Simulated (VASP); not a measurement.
# Sc in VASP: single point with PBEsol+D3(BJ)

Aim: the single point of Sc with PBEsol+D3(BJ).

All numbers are computed with VASP 6.6.1; they aren't measurements. Logs are shortened: lines on timing, memory, paths and dates and some standing lists are left out, and cuts for length are marked.

## Step 1: The cell of the first run

The cell holds a slab with vacuum, 3 atoms: a = 3.117 Å, b = 3.117 Å, c = 25.028 Å, α = 90.00°, β = 90.00°, γ = 120.00°.

## Step 2: Single point, PBEsol+D3(BJ)

Contents of INCAR:

```
SYSTEM = Sc
PREC = Accurate ; ENCUT = 400
EDIFF = 1E-6 ; ISMEAR = 1
SIGMA = 0.1 ; LREAL = .FALSE.
LASPH = .TRUE. ; NELM = 120
ALGO = Normal ; ISIF = 2
LWAVE = .FALSE. ; LCHARG = .FALSE.
LDIPOL = .TRUE. ; IDIPOL = 3
DIPOL = 0.5 0.5 0.381 ; GGA = PS
IVDW = 12 ; NBANDS = 24
GGA_COMPAT = .FALSE. ; NELMDL = -8
```

Contents of KPOINTS:

```
regular mesh
0
G
  12 12 1
  0 0 0
```

Contents of POSCAR:

```
Sc
1.0
    3.1168845887      0.0000000000      0.0000000000
   -1.5584422944      2.6993012344      0.0000000000
    0.0000000000      0.0000000000     25.0276862198
Sc
3
Direct
    0.3333333333      0.6666666667      0.2796902574
    0.6666666667      0.3333333333      0.3806786539
    0.3333333333      0.6666666667      0.4828287849
```

Potentials or basis: VASP PAW PBE potentials, release 64 (Sc_sv).

The run is started by

```
$ cat potpaw_PBE.64/Sc_sv/POTCAR > POTCAR
$ mpirun -np 1 vasp_std > vasp.out
```

OUTCAR:

```text
SYSTEM = Sc
   PREC = Accurate
   ENCUT = 400
   EDIFF = 1E-6
   ISMEAR = 1
   LREAL = .FALSE.
   LASPH = .TRUE.
   NELM = 120
   ISIF = 2
   GGA = PS
   IVDW = 12
   NELMDL = -8
 IVDW          = 12

 ion  position               nearest neighbor table
   1  0.333  0.667  0.280-   2 3.10   2 3.10   2 3.10
   2  0.667  0.333  0.381-   1 3.10   1 3.10   1 3.10   3 3.13   3 3.13   3 3.13
   3  0.333  0.667  0.483-   2 3.13   2 3.13   2 3.13

  LATTYP: Found a hexagonal cell.
 ALAT       =     3.1168845887
 C/A-ratio  =     8.0297122038

  Lattice vectors:

 A1 = (   3.1168845887,   0.0000000000,   0.0000000000)
 A2 = (  -1.5584422944,   2.6993012344,   0.0000000000)
 A3 = (   0.0000000000,   0.0000000000,  25.0276862198)

Analysis of symmetry for initial positions (statically):
=====================================================================
 Subroutine PRICEL returns:
 Original cell was already a primitive cell.

 Routine SETGRP: Setting up the symmetry group for a
 hexagonal supercell.

 Subroutine GETGRP returns: Found  6 space group operations
 (whereof  6 operations were pure point group operations)
 out of a pool of 24 trial point group operations.

The static configuration has the point symmetry C_3v.

Analysis of symmetry for dynamics (positions and initial velocities):
=====================================================================
 Subroutine PRICEL returns:
 Original cell was already a primitive cell.

 Routine SETGRP: Setting up the symmetry group for a
 hexagonal supercell.

 Subroutine GETGRP returns: Found  6 space group operations
 (whereof  6 operations were pure point group operations)
 out of a pool of 24 trial point group operations.

The dynamic configuration has the point symmetry C_3v.

 Subroutine INISYM returns: Found  6 space group operations
 (whereof  6 operations are pure point group operations),
 and found     1 'primitive' translations

----------------------------------------------------------------------------------------

                                     Primitive cell

  volume of cell :     210.5682

  direct lattice vectors                    reciprocal lattice vectors
     3.116884589  0.000000000  0.000000000     0.320833182  0.185233124  0.000000000
    -1.558442294  2.699301234  0.000000000     0.000000000  0.370466248  0.000000000
     0.000000000  0.000000000 25.027686220     0.000000000  0.000000000  0.039955751

  length of vectors
     3.116884589  3.116884589 25.027686220     0.370466248  0.370466248  0.039955751

  position of ions in fractional coordinates (direct lattice)
     0.333333333  0.666666667  0.279690257
     0.666666667  0.333333333  0.380678654
     0.333333333  0.666666667  0.482828785

  ion indices of the primitive-cell ions
   primitive index   ion index
                 1           1
                 2           2
                 3           3

----------------------------------------------------------------------------------------

 KPOINTS: regular mesh

Automatic generation of k-mesh.
 Grid dimensions read from file:
 generate k-points for:   12   12    1

 Generating k-lattice:

  Cartesian coordinates                     Fractional coordinates (reciprocal lattice)
     0.026736098  0.015436094  0.000000000     0.083333333  0.000000000  0.000000000
     0.000000000  0.030872187  0.000000000     0.000000000  0.083333333  0.000000000
     0.000000000  0.000000000  0.039955751     0.000000000  0.000000000  1.000000000

  Length of vectors
     0.030872187  0.030872187  0.039955751

  Shift w.r.t. Gamma in fractional coordinates (k-lattice)
     0.000000000  0.000000000  0.000000000

 Subroutine IBZKPT returns following result:
 ===========================================

 Found     19 irreducible k-points:

 Following reciprocal coordinates:
            Coordinates               Weight
  0.000000  0.000000  0.000000      1.000000
  0.083333 -0.000000  0.000000      6.000000
  0.166667 -0.000000  0.000000      6.000000
  0.250000 -0.000000  0.000000      6.000000
  0.333333 -0.000000  0.000000      6.000000
  0.416667 -0.000000  0.000000      6.000000
[... 11 lines left out ...]
  0.333333  0.250000  0.000000     12.000000
  0.333333  0.333333  0.000000      2.000000
   k-points           NKPTS =     19   k-points in BZ     NKDIM =     19   number of bands    NBANDS=     24
   number of dos      NEDOS =    301   number of ions     NIONS =      3
   total plane-waves  NPLWV =  67200
   dimension x,y,z NGX =    20 NGY =   20 NGZ =  168
   dimension x,y,z NGXF=    40 NGYF=   40 NGZF=  336
   ions per type =               3
   NGX,Y,Z   is equivalent  to a cutoff of  10.67, 10.67, 11.16 a.u.
   NGXF,Y,Z  is equivalent  to a cutoff of  21.33, 21.33, 22.32 a.u.
 SYSTEM =  Sc
   PREC   = accura    normal or accurate (medium, high low for compatibility)
   ISTART =      0    job   : 0-new  1-cont  2-samecut
   ICHARG =      2    charge: 1-file 2-atom 10-const
   ISPIN  =      1    spin polarized calculation?
   LNONCOLLINEAR =      F non collinear calculations
   LSORBIT =      F    spin-orbit coupling
   LASPH  =      T    aspherical Exc in radial PAW
   ENCUT  =  400.0 eV  29.40 Ry    5.42 a.u.   5.08  5.08 40.81*2*pi/ulx,y,z
   NELM   =    120;   NELMIN=  2; NELMDL= -8     # of ELM steps
   EDIFF  = 0.1E-05   stopping-criterion for ELM
   LREAL  =      F    real-space projection
   EDIFFG = 0.1E-04   stopping-criterion for IOM
   NSW    =      0    number of steps for IOM
   IBRION =     -1    ionic relax: 0-MD 1-quasi-New 2-CG
   NFREE  =      0    steps in history (QN), initial steepest desc. (CG)
   ISIF   =      2    stress and relaxation
   ISYM   =      2    0-nonsym 1-usesym 2-fastsym
   POTIM  = 0.5000    time-step for ionic-motion
   TEBEG  =    0.0;   TEEND  =   0.0 temperature during run
   PSTRESS=    0.0 pullay stress
   NELECT =      33.0000    total number of electrons
   NUPDOWN=      -1.0000    fix difference up-down
   EMIN   =  10.00;   EMAX   =-10.00  energy-range for DOS
   EFERMI =   0.00;   METHOD = LEGACY
   ISMEAR =     1;   SIGMA  =   0.10  broadening in eV -4-tet -1-fermi 0-gaus
   EFERMI_NEDOS =   21; number of points for ismear=-14 and -15
   IALGO  =     38    algorithm
   IMIX   =      4    mixing-type and parameters
     AMIX     =   0.40;   BMIX     =  1.00
     AMIX_MAG =   1.60;   BMIX_MAG =  1.00
  volume/ion in A,a.u.               =      70.19       473.66
  Fermi-wavevector in a.u.,A,eV,Ry     =   0.882637  1.667941 10.599581  0.779047
  Thomas-Fermi vector in A             =   2.003295
   LORBIT       =      0    0 simple, 1 ext, 2 COOP (PROOUT), +10 PAW based schemes
   GGA     = PS    functional components
   LHFCALC =     F    Hartree Fock is set to
   AEXX    =    0.0000 exact exchange contribution
   IVDW    =    12    specifies the selected vdW correction
   LEPSILON=     F    determine dielectric tensor
   LRPA    =     F    only Hartree local field effects (RPA)
 non-spin polarized calculation
 Methfessel and Paxton  Order N= 1 SIGMA  =   0.10
  energy-cutoff  :      400.00
  volume of cell :      210.57
 maximum number of plane-waves:      3863
   NGX = 11   NGY = 11   NGZ = 81

 dipolmoment           0.000000      0.000000     -0.005231 electrons x Angstroem

 number of electron      32.9999994 magnetization

 dipolmoment           0.000000      0.000000      0.001302 electrons x Angstroem

 Free energy of the ion-electron system (eV)
  ---------------------------------------------------
  ext. energy  EPLUGINS =         0.00000000
  ---------------------------------------------------
  free energy    TOTEN  =       -18.15480790 eV

  energy without entropy =      -18.15429575  energy(sigma->0) =      -18.15463719

 E-fermi :  -1.0338     XC(G=0):  -4.0443

 val. band max:       -1.0339154537   @ k =   0.0000   0.0000   0.0000
 cond. band min:      -1.0187885590   @ k =   0.1667   0.1667   0.0000
 fundamental gap:      0.0151268947
 Fermi energy:        -1.0338232534

 k-point     1 :       0.0000    0.0000    0.0000
  band No.  band energies     occupation
      1     -50.2600      2.00000
      2     -50.2318      2.00000
      3     -49.6682      2.00000
      4     -29.1092      2.00000
      5     -29.0313      2.00000
      6     -28.7301      2.00000
[... 16 lines left out ...]
     23       0.6353     -0.00000
     24       1.0529      0.00000

 k-point     2 :       0.0833   -0.0000    0.0000
  band No.  band energies     occupation
      1     -50.2551      2.00000
      2     -50.2270      2.00000
      3     -49.6635      2.00000
      4     -29.1006      2.00000
      5     -29.0275      2.00000
      6     -28.7644      2.00000
[... 16 lines left out ...]
     23       0.7667     -0.00000
     24       0.9578     -0.00000

 k-point     3 :       0.1667   -0.0000    0.0000
  band No.  band energies     occupation
      1     -50.2418      2.00000
      2     -50.2136      2.00000
      3     -49.6508      2.00000
      4     -29.0774      2.00000
      5     -29.0176      2.00000
      6     -28.8562      2.00000
[... 16 lines left out ...]
     23       0.9979      0.00000
     24       1.1423      0.00000

 k-point     4 :       0.2500   -0.0000    0.0000
  band No.  band energies     occupation
      1     -50.2237      2.00000
      2     -50.1954      2.00000
      3     -49.6333      2.00000
      4     -29.0490      2.00000
      5     -29.0066      2.00000
      6     -28.9747      2.00000
[... 16 lines left out ...]
     23       1.1980      0.00000
     24       1.5463      0.00000

 k-point     5 :       0.3333   -0.0000    0.0000
  band No.  band energies     occupation
      1     -50.2055      2.00000
      2     -50.1771      2.00000
      3     -49.6158      2.00000
      4     -29.1052      2.00000
      5     -29.0761      2.00000
      6     -29.0092      2.00000
[... 16 lines left out ...]
     23       1.5755      0.00000
     24       1.6621      0.00000

 k-point     6 :       0.4167   -0.0000    0.0000
  band No.  band energies     occupation
      1     -50.1921      2.00000
      2     -50.1636      2.00000
      3     -49.6029      2.00000
      4     -29.1894      2.00000
      5     -29.1612      2.00000
      6     -29.0011      2.00000
[... 16 lines left out ...]
     23       1.6282      0.00000
     24       1.9674      0.00000
[... 244 lines left out ...]
 k-point    16 :       0.4167    0.1667    0.0000
  band No.  band energies     occupation
      1     -50.1830      2.00000
      2     -50.1545      2.00000
      3     -49.5941      2.00000
      4     -29.1789      2.00000
      5     -29.1517      2.00000
      6     -28.9922      2.00000
[... 16 lines left out ...]
     23       1.2844      0.00000
     24       2.2121      0.00000

 k-point    17 :       0.2500    0.2500    0.0000
  band No.  band energies     occupation
      1     -50.1873      2.00000
      2     -50.1588      2.00000
      3     -49.5982      2.00000
      4     -29.1288      2.00000
      5     -29.1012      2.00000
      6     -28.9930      2.00000
[... 16 lines left out ...]
     23       1.2079      0.00000
     24       1.8530      0.00000

 k-point    18 :       0.3333    0.2500    0.0000
  band No.  band energies     occupation
      1     -50.1805      2.00000
      2     -50.1520      2.00000
      3     -49.5917      2.00000
      4     -29.1322      2.00000
      5     -29.1056      2.00000
      6     -28.9906      2.00000
[... 16 lines left out ...]
     23       1.3085      0.00000
     24       2.1725      0.00000

 k-point    19 :       0.3333    0.3333    0.0000
  band No.  band energies     occupation
      1     -50.1781      2.00000
      2     -50.1496      2.00000
      3     -49.5894      2.00000
      4     -29.0798      2.00000
      5     -29.0664      2.00000
      6     -29.0469      2.00000
[... 16 lines left out ...]
     23       1.3946      0.00000
     24       2.1945      0.00000

------------------------ aborting loop because EDIFF is reached ----------------------------------------

 vacuum level on the upper side and lower side of the slab       (xc-potential included)        -0.243        -0.267

 Edisp (eV)   -0.87920

 E8    (eV) :    -0.6416

  FORCE on cell =-STRESS in cart. coord.  units (eV):
  Direction    XX          YY          ZZ          XY          YZ          ZX
  --------------------------------------------------------------------------------------
  -------------------------------------------------------------------------------------
  Total       1.09058     1.09058    -0.02839    -0.00000     0.00000     0.00000
  in kB       8.29800     8.29800    -0.21599    -0.00000     0.00000     0.00000
  external pressure =        5.46 kB  Pullay stress =        0.00 kB

 VOLUME and BASIS-vectors are now :
 -----------------------------------------------------------------------------
  energy-cutoff  :      400.00
  volume of cell :      210.57
      direct lattice vectors                 reciprocal lattice vectors
     3.116884589  0.000000000  0.000000000     0.320833182  0.185233124  0.000000000
    -1.558442294  2.699301234  0.000000000     0.000000000  0.370466248  0.000000000
     0.000000000  0.000000000 25.027686220     0.000000000  0.000000000  0.039955751

 POSITION                                       TOTAL-FORCE (eV/Angst)
 -----------------------------------------------------------------------------------
     -0.00000      1.79953      7.00000         0.000000      0.000000     -0.036882
      1.55844      0.89977      9.52751        -0.000000      0.000000      0.060255
     -0.00000      1.79953     12.08409         0.000000      0.000000     -0.023373
 -----------------------------------------------------------------------------------
    total drift:                                0.000000     -0.000000      0.000162

  FREE ENERGIE OF THE ION-ELECTRON SYSTEM (eV)
  ---------------------------------------------------
  free  energy   TOTEN  =       -19.0340040221 eV

  energy  without entropy=      -19.0334918715  energy(sigma->0) =      -19.03383331

 vacuum level on the upper side and lower side of the slab         2.408         2.381
```

Wall time 2.6 min (1 thread of Intel Xeon 8481C, shared host); peak memory 0.27 GiB.

Results:

```yaml
Free_energy: -19.0340 eV
Largest_force: 0.060 eV/Å
Band_gap_on_the_k_mesh: zero (an odd number of electrons rules out a gap without spin polarisation)
Dispersion_energy_per_atom: -0.293 eV
```

Forces in eV/Å, atoms in the order of the input:
```
Sc   0.000  0.000 -0.037
Sc   0.000  0.000  0.060
Sc   0.000  0.000 -0.023
```

Levels at points of the mesh, in eV from the Fermi level:
| k point | band 15 | band 16 | band 17 | band 18 | band 19 | band 20 |
| --- | --- | --- | --- | --- | --- | --- |
| (0.00, 0.00, 0.00) | -2.45 | 0.00 | 0.07 | 0.70 | 1.44 | 1.61 |
| (0.50, 0.00, 0.00) | -1.27 | -0.54 | -0.20 | 0.53 | 0.86 | 1.54 |

Caveat: the PAW data sets were made with another functional, which shifts forces and pressure a little.
